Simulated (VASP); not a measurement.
A run of VASP 6.6.1:

INCAR

```
SYSTEM = Sr
PREC = Accurate ; ENCUT = 520
EDIFF = 1E-7 ; ISMEAR = -1
SIGMA = 0.1 ; LREAL = .False.
LASPH = .True. ; NELM = 80
ALGO = Normal ; ISIF = 2
LWAVE = .False. ; LCHARG = .False.
GGA = PE ; NBANDS = 17
```

The input KPOINTS:

```
regular mesh
0
Gamma
  10 10 5
  0 0 0
```

Contents of POSCAR:

```
Sr
1.0
    4.3825437434      0.0000000000      0.0000000000
   -2.1912718717      3.7953942150      0.0000000000
    0.0000000000      0.0000000000      7.1813739266
Sr
2
Direct
    0.3333333333      0.6666666667      0.2500000000
    0.6666666667      0.3333333333      0.7500000000
```

Potentials or basis: VASP PAW PBE potentials, release 64 (Sr_sv).

Launch:

```console
$ cat potpaw_PBE.64/Sr_sv/POTCAR > POTCAR
$ mpirun -np 1 vasp_std > vasp.out
```

Hardware: 1 thread of AMD EPYC 9R45 96-Core Processor (Zen 5), with other jobs on the host.

Estimate the wall time of this run.

Wall time 41 s on 1 thread of AMD EPYC 9R45 96-Core Processor (Zen 5), on a shared host, peak memory 0.25 GiB. Counts: scf iterations 14, k points 42.
